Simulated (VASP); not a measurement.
Write the native input for VASP 6.6.1 that does the following.

| Item | Value |
| --- | --- |
| Task | single point |
| Functional | PBE |
| Dispersion | D3(BJ) |
| Potentials or basis | VASP PAW PBE potentials, release 64 (W_sv, C) |
| Cutoff | 520 eV |
| k mesh | 2 × 3 × 2 |
| Occupations | fermi-dirac, width 0.17 eV |
| Spin | no spin polarisation |
| Dipole correction | no |
| Further INCAR settings | LREAL = Auto; ALGO = Normal; EDIFF = 1e-07; NBANDS = 86 |

The structure of WC lies in POSCAR:

```
WC
1.0
   -3.0325370000     -5.2525090000      0.0000000000
    4.5488060000     -2.6262540000      0.0000000000
    0.0000000000      0.0000000000      5.9284560000
W C
8 8
Direct
    0.7015953059      0.4645644866     -0.0093784959
    0.7118714779      0.4821653410      0.5049544097
    0.4626344071     -0.0220814084      0.0031711461
    0.4517316014     -0.0262062626      0.4967397919
    0.2078163853      0.4680592836      0.0044868343
    0.2006849292      0.4760775626      0.5043640368
   -0.0388928570     -0.0282588503      0.0048916615
   -0.0491741564     -0.0174820489      0.5019182060
    0.4639015597      0.6373537680      0.2517687573
    0.4800555419      0.6336797377      0.7353010632
    0.1974613088      0.1468756252      0.2544001339
    0.2173225387      0.1587094810      0.7428578368
   -0.0426562826      0.6496525120      0.2381733119
   -0.0465181254      0.6429449978      0.7496218240
    0.7234250422      0.1403913922      0.2556483509
    0.7134411691      0.1403306148      0.7528267056
```

One way to write it, as run:

INCAR

```
PREC = Accurate
ENCUT = 520
EDIFF = 1E-7
ISMEAR = -1
SIGMA = 0.17
LREAL = Auto
LASPH = True
NELM = 100
ALGO = Normal
ISIF = 2
LWAVE = False
LCHARG = True
GGA = PE
IVDW = 12
LELF = True
LVHAR = True
NBANDS = 86
```

KPOINTS

```
regular mesh
0
Gamma
  2 3 2
```

Potentials or basis: VASP PAW PBE potentials, release 64 (W_sv, C).

Command:

```bash
$ cat potpaw_PBE.64/W_sv/POTCAR potpaw_PBE.64/C/POTCAR > POTCAR
$ mpirun -np 1 vasp_std > vasp.out
```

Results of the run:

- Pressure: -37.4 GPa
- Largest force: 2.251 eV/Å
- Band gap on the k mesh: zero (bands 72 and 73 overlap by 0.34 eV)
- Dispersion energy per atom: -0.404 eV

Caveat: the k points lie up to 0.53 Å⁻¹ apart; the atoms stand as in a frame of molecular dynamics; spin-orbit coupling is left out, which moves the levels of the heavy elements; forces of over 1 eV/Å act on the atoms, so gaps and moduli don't describe the material at rest.

Wall time 3.3 min on 1 thread of AMD EPYC 9R45 96-Core Processor (Zen 5), with other jobs on the host, peak memory 0.3 GiB.
